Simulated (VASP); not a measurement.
The system is Gd.

```
CELL_PARAMETERS angstrom
0.00000 2.58582 2.58582
2.58582 0.00000 2.58582
2.58582 2.58582 0.00000
ATOMIC_POSITIONS crystal
Gd 0.00000 0.00000 0.00000
```

This isn't the form of Gd at room conditions, which is hcp.

Base run:

- Program: VASP 6.6.1
- Functional: PBE
- Potentials or basis: VASP PAW PBE potentials, release 64 (Gd)
- Cutoff: 520 eV
- k mesh: 11 × 11 × 11
- Occupations: fermi-dirac, width 0.05 eV
- Spin: collinear spin, ferromagnetic start
- Starting moments: [6.01] μB
- Fixed moment: 6.01 μB

Its results: pressure -0.3 GPa; site moments Gd +6.41 μB.

**Question.** The run is repeated on the same cell with these changes: fixed moment from 6.01 μB to 4.51 μB; moments at the start from [6.01] to [4.51]. What comes out?

**Answer.** Pressure 3.8 GPa; site moments Gd +5.95 μB.

Caveats: the total moment is fixed, so each spin has its own Fermi level and the state may be an excited one; the cell stands under pressure (at least some runs).

Of two timed runs behind this (PBE single point), the shorter took 81 s of wall time and the longer 93 s, on one MPI rank of AMD EPYC 9R45 (Zen 5). Launch command: `mpirun -np 1 vasp_std > vasp.out`. The hosts were shared, so the times are rough.
